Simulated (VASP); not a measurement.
The system is CaGeH4.

```xyz
12
Lattice="4.8961 0.0000 0.0000 0.0000 4.8961 0.0000 0.0000 0.0000 6.1886" Properties=species:S:1:pos:R:3 pbc="T T T"
Ca    0.0000    0.0000    0.0000
Ca    2.4481    2.4481    0.0000
Ge    0.0000    0.0000    3.0943
Ge    2.4481    2.4481    3.0943
H     1.7536    4.2017    1.7545
H     0.6945    1.7536    1.7545
H     3.1425    0.6945    1.7545
H     4.2017    3.1425    1.7545
H     1.7536    0.6945    4.4341
H     0.6945    3.1425    4.4341
H     3.1425    4.2017    4.4341
H     4.2017    1.7536    4.4341
```

```yaml
Program: VASP 6.6.1
Task: relaxation of cell and atoms
Functional: PBE
Potentials_or_basis: VASP PAW PBE potentials, release 64 (Ca_sv, Ge_d, H)
Cutoff: 500 eV
k_mesh: 4 × 4 × 4
Occupations: gaussian, width 0.1 eV
Spin: no spin polarisation
```

At the start: pressure -6.0 GPa; volume 12.36 Å³/atom.

Question: Where does the relaxation end?

Answer: Over 11 steps the energy falls by 164.1 meV/atom and the volume is 11.57 Å³/atom (-6.4 %); space group P4/nbm (No. 125, to 0.1 Å) before and after.

Step by step:
```
step  energy change (eV)  largest force (eV/Å)  pressure (GPa)  volume (Å³)
   1              0.0000                0.6812           -6.04       148.35
   2             -0.7389                0.6150           -3.49       138.48
   3             -1.0980                0.5385            0.32       129.29
   4             -1.1146                0.5205            1.86       126.29
   5             -1.2760                0.4654            1.80       127.16
   6             -1.6541                0.2882            1.66       129.77
   7             -1.9543                0.0180            1.10       135.09
   8             -1.9600                0.0151            1.02       135.78
   9             -1.9610                0.0243            0.95       136.24
  10             -1.9624                0.0227           -0.87       141.31
  11             -1.9689                0.0199           -0.04       138.86
```

Final structure:
```
Ca Ge H
1.0
     4.98105    0.00000    0.00000
     0.00000    4.98105    0.00000
     0.00000    0.00000    5.59687
Ca Ge H
2 2 8
Direct
  0.00000 0.00000 0.00000
  0.50000 0.50000 0.00000
  0.00000 0.00000 0.50000
  0.50000 0.50000 0.50000
  0.28434 0.78434 0.28152
  0.21566 0.28434 0.28152
  0.71566 0.21566 0.28152
  0.78434 0.71566 0.28152
  0.28434 0.21566 0.71848
  0.21566 0.71566 0.71848
  0.71566 0.78434 0.71848
  0.78434 0.28434 0.71848
```

Time and hardware: the PBE cell relaxation behind this (12 atoms in its input) took 9.9 min of wall time on one MPI rank of Intel Xeon 6975P-C (Granite Rapids). Command: `mpirun -np 1 vasp_std > vasp.out`. The host was shared with other jobs, which can slow a run.
